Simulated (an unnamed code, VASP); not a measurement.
Sr2BeTe3 in VASP and in the unnamed code

File INCAR:

```
SYSTEM = Sr2BeTe3
  PREC = Accurate
  ENCUT = 600
  EDIFF = 1E-6
  ISMEAR = 0
  SIGMA = 0.02
  LREAL = .False.
  LASPH = .True.
  NELM = 60
  ALGO = Normal
  ISIF = 3
  LWAVE = .False.
  LCHARG = .False.
  GGA = PE
  IBRION = 2
  NSW = 100
  EDIFFG = -0.01
```

Contents of KPOINTS:

```
Automatic mesh
0
Gamma
  6 6 2
  0 0 0
```

File POSCAR:

```
Sr2BeTe3
1.0
    4.7122290964      0.0000000000      0.0000000000
   -2.3561145482      4.0809101060      0.0000000000
    0.0000000000      0.0000000000     12.6913700830
Sr Be Te
2 1 3
Direct
    0.3333333333      0.6666666667      0.4881287528
    0.6666666667      0.3333333333      0.8648062760
    0.0000000000      0.0000000000      0.1769588319
    0.0000000000      0.0000000000      0.9870776272
    0.3333333333      0.6666666667      0.2319813451
    0.6666666667      0.3333333333      0.6124554969
```

Input for the unnamed code:

```yaml
crystal:
  lattice:
    - [4.7122290964, 0.0, 0.0]
    - [-2.3561145482, 4.080910106, 0.0]
    - [0.0, 0.0, 12.691370083]
  atoms:
    - { symbol: Sr, position: [0.3333333333, 0.6666666667, 0.4881287528] }
    - { symbol: Sr, position: [0.6666666667, 0.3333333333, 0.864806276] }
    - { symbol: Be, position: [0.0, 0.0, 0.1769588319] }
    - { symbol: Te, position: [0.0, 0.0, 0.9870776272] }
    - { symbol: Te, position: [0.3333333333, 0.6666666667, 0.2319813451] }
    - { symbol: Te, position: [0.6666666667, 0.3333333333, 0.6124554969] }
basis:
  ecutwfc: 420
kpoints:
  mp_grid: { grid: [6, 6, 2] }
hamiltonian:
  xc: pbe
scf:
  occupations: { method: gaussian, width: 0.02 }
output:
  forces: true
  stress: true
  eigenvalues: true
relax:
  adjacent_minimum: "off"
  f_tol: 0.01
  max_steps: 80
  cell: { stress_tol: 0.05 }
```

Alike in both runs: task relaxation of cell and atoms; functional PBE; k mesh 6 × 6 × 2; occupations gaussian, width 0.02 eV; no spin polarisation.

|  | VASP | unnamed code |
| --- | --- | --- |
| version | VASP 6.6.1 | unnamed code |
| potentials or method | VASP PAW PBE potentials, release 64 (Sr_sv, Be, Te) | scalar-relativistic, plane waves, PAW |
| plane-wave cutoff (eV) | 600 | 420 |
| valence electrons in the cell | 40 | 70 |

|  | VASP | unnamed code | unnamed code less VASP |
| --- | --- | --- | --- |
| gap on the k mesh at the Fermi level, each at its own relaxed structure (eV) | 1.47 | 1.48 | +0.010 |
| relaxed volume (Å³/atom) | 40.38 | 40.28 | -0.096 |
| relaxed length of the cell vector where the two differ most in proportion (Å) | 12.759 | 12.741 | -0.0183 |

VASP's potentials hold 40 valence electrons a cell and the unnamed code's 70, so a difference there can come from the potentials and not from the codes.

Spin-orbit coupling is off throughout.

Time and hardware:

- unnamed code: 83 s of wall time on 1 thread of an Intel Xeon at 2.7 GHz, started by `dft run input.yaml --threads 1 --pin off --max-ram 2560MiB --backend cpu --events-out ev --progress --plain --runs-dir out`.

Each run was timed once on a shared host, so it is rough. The unnamed code's time covers its whole relaxation, of 5 steps. The unnamed code was a development build. These times show the scale of the cost.
